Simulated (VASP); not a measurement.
A run of VASP 6.6.1 is set up as follows.

File INCAR:

```
SYSTEM = Re
PREC = Accurate
ENCUT = 520
EDIFF = 1E-6
ISMEAR = -1
SIGMA = 0.05
LREAL = .FALSE.
LASPH = .TRUE.
NELM = 60
ALGO = Normal
ISIF = 2
LWAVE = .FALSE.
LCHARG = .FALSE.
NBANDS = 14
```

The input KPOINTS:

```
Automatic mesh
0
G
  11 11 6
  0 0 0
```

File POSCAR:

```
Re
1.0
    2.7371337097      0.0000000000      0.0000000000
   -1.3685668548      2.3704273261      0.0000000000
    0.0000000000      0.0000000000      4.4169075312
Re
2
Direct
    0.6666666667      0.3333333333      0.7500000000
    0.3333333333      0.6666666667      0.2500000000
```

Potentials or basis: VASP PAW LDA potentials, release 64 (Re).

Command:

```console
$ cat potpaw_LDA.64/Re/POTCAR > POTCAR
$ mpirun -np 1 vasp_std > vasp.out
```

(1) Predict the band gap on the k mesh.

(2) Predict the pressure.

Answers

(1) zero (bands 7 and 8 overlap by 3.35 eV).

(2) 1.5 GPa.

Caveat: spin-orbit coupling is left out, which moves the levels of the heavy elements.

Timing: the LDA single point behind this (2 atoms in its input) needed 17 s on one MPI rank of Intel Xeon Platinum 8488C (Sapphire Rapids). The host was shared with other jobs.
